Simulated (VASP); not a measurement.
MnS:

```xyz
2
Lattice="0.0000 2.7322 2.7322 2.7322 0.0000 2.7322 2.7322 2.7322 0.0000" Properties=species:S:1:pos:R:3 pbc="T T T"
Mn    0.0000    0.0000    0.0000
S     4.0983    4.0983    4.0983
```

Base run:

* Program: VASP 6.6.1
* Functional: PBEsol
* Potentials or basis: VASP PAW PBE potentials, release 64 (Mn_pv, S)
* Cutoff: 520 eV
* k mesh: 16 × 16 × 16
* Occupations: gaussian, width 0.15 eV
* Spin: collinear spin, ferromagnetic start
* Starting moments: [2.188, 0.0] μB
* Fixed moment: 2.1875 μB

Its results: pressure -17.2 GPa; site moments Mn +2.22; S -0.10 μB.

Task: The run is repeated on the same cell with these changes: fixed moment from 2.1875 μB to 3.0625 μB; moments at the start from [2.19, 0.0] to [3.06, 0.0]. What comes out?

Result: Pressure -12.3 GPa; site moments Mn +2.99; S -0.09 μB.

Caveats: the cell stands under tension; the PAW data sets were made with another functional, which shifts forces and pressure a little; the total moment is fixed, so each spin has its own Fermi level and the state may be an excited one; a cell with one magnetic atom can't hold antiferromagnetic order, which such compounds often take.

Timing: two timed runs behind this (PBEsol single point; inputs of 2 atoms) took 1.9 min of wall time each, on one MPI rank of Intel Xeon 6975P-C (Granite Rapids). Launch command: `mpirun -np 1 vasp_std > vasp.out`. The hosts were shared, so the times are rough.
